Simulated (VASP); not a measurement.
Write the native input for VASP 6.6.1 that does the following.

* Task: single point
* Functional: PBE
* Potentials or basis: VASP PAW PBE potentials, release 64 (Mo_sv, S, Ti_sv)
* Cutoff: 400 eV
* k mesh: 1 × 1 × 1
* Occupations: fermi-dirac, width 0.01 eV
* Spin: no spin polarisation
* Dipole correction: no
* Further INCAR settings: LREAL = Auto; ALGO = Normal; EDIFF = 1e-06; NBANDS = 871

The structure of TiMo59S119 (a cell with a defect) lies in POSCAR:

```
TiMo59S119
1.0
   15.6116446600      0.0000001400      0.0000000000
   -0.0000001500     16.2240970400      0.0000000000
    0.0000000000      0.0000000000     12.0827026900
Mo S Ti
59 119 1
Direct
    0.0000689250      0.2223048834      0.2516390644
    0.1001797083      0.0557460291      0.2513498907
    0.0000017946      0.1111656319      0.7506597019
    0.1000355873      0.2778247674      0.7505819048
    0.0006013513      0.5560539966      0.2512953499
    0.1002917433      0.3893312503      0.2516037246
   -0.0000186357      0.4444475389      0.7503515755
    0.1000131713      0.6109943106      0.7501570826
    0.0002030621      0.8889485784      0.2508001792
    0.1003204430      0.7224905002      0.2503893440
   -0.0000814702      0.7777022640      0.7502399283
    0.0999785209      0.9444142838      0.7504604916
    0.2005307001      0.2226042511      0.2516200289
    0.3001551797      0.0550786867      0.2513795198
    0.2000230011      0.1111328395      0.7505617106
    0.3000940736      0.2778636584      0.7503262501
    0.2008968403      0.5560751979      0.2505373241
    0.3008816278      0.3899881110      0.2505144815
    0.2001112717      0.4444626381      0.7502309899
    0.3002209052      0.6110876269      0.7500689401
    0.2001381149      0.8888507592      0.2504589476
    0.3007976552      0.7218039888      0.2475315397
    0.2000285162      0.7776912293      0.7501376333
    0.3000509712      0.9444002905      0.7502710472
    0.4001268393      0.2220278845      0.2510220667
    0.4998623257      0.0547068307      0.2512716797
    0.4000049420      0.1112129038      0.7503820323
    0.5000300232      0.2779697335      0.7501294398
    0.4014912087      0.5586068625      0.2437549839
    0.4996558164      0.3895532007      0.2484765269
    0.4002120342      0.4446074211      0.7500021504
    0.5000131160      0.6111203542      0.7498111335
    0.3999988643      0.8878748635      0.2504277460
    0.4978782362      0.7191963227      0.2435862303
    0.4000971872      0.7775961838      0.7500633122
    0.5000076745      0.9444210604      0.7501541859
    0.5998618491      0.2214756795      0.2510017897
    0.6996961721      0.0543999398      0.2514309156
    0.5999720863      0.1112730595      0.7503434648
    0.6999407352      0.2779689921      0.7502246172
    0.6995482728      0.3879998922      0.2504935425
    0.5999120702      0.4445509601      0.7497191011
    0.6998812316      0.6111703399      0.7496470974
    0.5992850425      0.8871583966      0.2502876283
    0.6989690930      0.7218354817      0.2482615088
    0.5999521716      0.7775849026      0.7499110284
    0.6999529121      0.9444569312      0.7502043403
    0.7997843472      0.2215914931      0.2515026710
    0.9000181156      0.0552205076      0.2513752161
    0.7999799694      0.1112487113      0.7505263709
    0.8999526538      0.2778760422      0.7505304262
    0.8004717219      0.5561914395      0.2504601891
    0.8997083500      0.3891145287      0.2515083817
    0.7998345042      0.4445622995      0.7500083576
    0.8998739978      0.6110712879      0.7500292139
    0.7999236727      0.8885008424      0.2507246166
    0.9001842160      0.7223498383      0.2506231493
    0.7998638445      0.7777018873      0.7499854323
    0.8999242199      0.9444426914      0.7504224206
    0.0000108914      0.2222738185      0.6205690227
    0.0999763985      0.0556133869      0.6205071988
    0.0000372809      0.1110239291      0.3814101131
    0.1003293423      0.2780931953      0.3814627504
   -0.0000267087      0.2223559186      0.8807378840
    0.1000350086      0.0555314101      0.8806941852
    0.0000227405      0.1112899532      0.1214796919
    0.1002089194      0.2780644725      0.1218272135
   -0.0000076812      0.5555052449      0.6200939634
    0.1000351399      0.3888698379      0.6203280170
    0.0000147369      0.4448844199      0.3813382749
    0.1012878608      0.6116879085      0.3808759611
   -0.0001085675      0.5556148966      0.8803275453
    0.1000755585      0.3890481529      0.8805361907
    0.0000475970      0.4445765445      0.1216805575
    0.1002727211      0.6111383556      0.1208149400
   -0.0000342608      0.8889292861      0.6203223891
    0.0999812731      0.7221847205      0.6201176336
    0.0003001680      0.7778038413      0.3806512597
    0.1003435689      0.9442471866      0.3808541945
   -0.0000689144      0.8887893092      0.8804753599
    0.0999878067      0.7221249945      0.8802163119
    0.0001145374      0.7780269662      0.1205625958
    0.1000435365      0.9449129864      0.1208665840
    0.2000146110      0.2222528602      0.6204587825
    0.2999821038      0.0555959420      0.6203544184
    0.2003993868      0.1111637195      0.3813651729
    0.3010101206      0.2789529640      0.3810888274
    0.2001353542      0.2223291049      0.8806194502
    0.3000931747      0.0555120544      0.8805254315
    0.2002961305      0.1113975692      0.1215617927
    0.3002079630      0.2781567410      0.1212848679
    0.2001740465      0.5555652774      0.6200242770
    0.3001750399      0.3889757280      0.6200519199
    0.2010641502      0.4452370418      0.3809151908
    0.3050462136      0.6121813086      0.3782818395
    0.2001545738      0.5556058343      0.8802131669
    0.3002594640      0.3890889547      0.8802722597
    0.2001921729      0.4446481030      0.1214176197
    0.2998304915      0.6103509449      0.1174096588
    0.1999643985      0.8888997604      0.6202094177
    0.3001154081      0.7221496475      0.6198886286
    0.2013679651      0.7771761930      0.3792925405
    0.3003788674      0.9432899668      0.3809772630
    0.2000616976      0.8887931289      0.8803471601
    0.3000668546      0.7221694945      0.8802276505
    0.1995222275      0.7782636495      0.1195775512
    0.3001679992      0.9444455935      0.1207320943
    0.4000306931      0.2222879914      0.6201461041
    0.4999812114      0.0556406885      0.6202473232
    0.4001455422      0.1108806820      0.3812067646
    0.5000060027      0.2789732408      0.3797676826
    0.4001124269      0.2223858089      0.8804395236
    0.5000094595      0.0555411452      0.8803966524
    0.4000219806      0.1106539821      0.1213172282
    0.5000206712      0.2770438884      0.1206745740
    0.4002167753      0.5557178265      0.6194064517
    0.5000122171      0.3889887933      0.6195560043
    0.4030719507      0.4501345699      0.3773670607
    0.4003723003      0.5557539456      0.8801839516
    0.5002050219      0.3890683047      0.8801870966
    0.3998096423      0.4452345130      0.1185098265
    0.5005182517      0.6105912647      0.1148790164
    0.4000117393      0.8887598434      0.6200330499
    0.4999310629      0.7219910545      0.6193831125
    0.4015740976      0.7729525972      0.3781916279
    0.4998423492      0.9429338281      0.3807823562
    0.4000857225      0.8887351887      0.8802005870
    0.5000404684      0.7218646376      0.8801366940
    0.4005927148      0.7782391780      0.1173619046
    0.4999140905      0.9438204722      0.1211160315
    0.5999905351      0.2223630632      0.6200715347
    0.7000180472      0.0556702108      0.6203454800
    0.5997438592      0.1103354419      0.3812678436
    0.6994224683      0.2775660729      0.3810089612
    0.5999699735      0.2224555799      0.8804069977
    0.6999157518      0.0555569225      0.8804417582
    0.5998899040      0.1100871076      0.1212823023
    0.7000261202      0.2767578923      0.1211536059
    0.5997200991      0.5557178248      0.6191792674
    0.6998693793      0.3889350444      0.6197096123
    0.5982347325      0.4479267412      0.3771503046
    0.6959757494      0.6106128975      0.3771452561
    0.5999255868      0.5556563730      0.8797611158
    0.6997842506      0.3891484307      0.8801933038
    0.6010311707      0.4441296732      0.1186401782
    0.7006512978      0.6100731447      0.1184720039
    0.5999776024      0.8887898587      0.6199612944
    0.6999014099      0.7222124518      0.6194728276
    0.5962359712      0.7719599362      0.3772401852
    0.6991890591      0.9425498297      0.3809217290
    0.5999568487      0.8886725024      0.8801304868
    0.6999762258      0.7220364790      0.8800689111
    0.5989913504      0.7771975158      0.1181882098
    0.6995283572      0.9436364849      0.1209844385
    0.8000086029      0.2223194227      0.6203365416
    0.9000092120      0.0556601006      0.6205018192
    0.7996718019      0.1103030192      0.3813344678
    0.8996987408      0.2778010303      0.3813532550
    0.7998554480      0.2224299990      0.8806122498
    0.8999196635      0.0555590164      0.8806563625
    0.7997616708      0.1104370791      0.1215667585
    0.8998782222      0.2777359420      0.1217637343
    0.7998970227      0.5556482968      0.6196376913
    0.8999664907      0.3889038545      0.6202253910
    0.7989491395      0.4449347086      0.3804102541
    0.8999369636      0.6115278927      0.3808484838
    0.7997381029      0.5557086392      0.8800914227
    0.8997720845      0.3891277806      0.8804685734
    0.7997072915      0.4444763163      0.1218037916
    0.9007521884      0.6112218048      0.1209193868
    0.7999820266      0.8889443802      0.6200957015
    0.8999120473      0.7222173194      0.6199286031
    0.7986557078      0.7768454452      0.3795400845
    0.8998989823      0.9438764349      0.3809772630
    0.7998552622      0.8887601481      0.8803099168
    0.8997942507      0.7221218441      0.8802220226
    0.8002510555      0.7777801659      0.1203122379
    0.9000242093      0.9444320282      0.1209486021
    0.5983793051      0.5563671676      0.2439952447
```

The input as run:

INCAR

```
SYSTEM = TiMo59S119
  PREC = Accurate
  ENCUT = 400
  EDIFF = 1E-6
  ISMEAR = -1
  SIGMA = 0.01
  LREAL = Auto
  LASPH = .TRUE.
  NELM = 120
  ALGO = Normal
  ISIF = 2
  LWAVE = .FALSE.
  LCHARG = .FALSE.
  GGA = PE
  NBANDS = 871
  GGA_COMPAT = .FALSE.
  LUSENCCL = .FALSE.
```

KPOINTS

```
regular mesh
0
G
  1 1 1
  0 0 0
```

Potentials or basis: VASP PAW PBE potentials, release 64 (Mo_sv, S, Ti_sv).

The run is started by

```console
$ cat potpaw_PBE.64/Mo_sv/POTCAR potpaw_PBE.64/S/POTCAR potpaw_PBE.64/Ti_sv/POTCAR > POTCAR
$ mpirun -np 1 vasp_gam > vasp.out
```

Results of the run:

```yaml
Pressure: 5.8 GPa
Largest_force: 0.016 eV/Å
```

Caveat: the k points lie up to 0.52 Å⁻¹ apart.

Wall time 4 min on 1 × NVIDIA H100 80GB with 1 thread of AMD EPYC 7R13 Processor (Zen 3), on a shared host, peak memory 2.5 GiB.
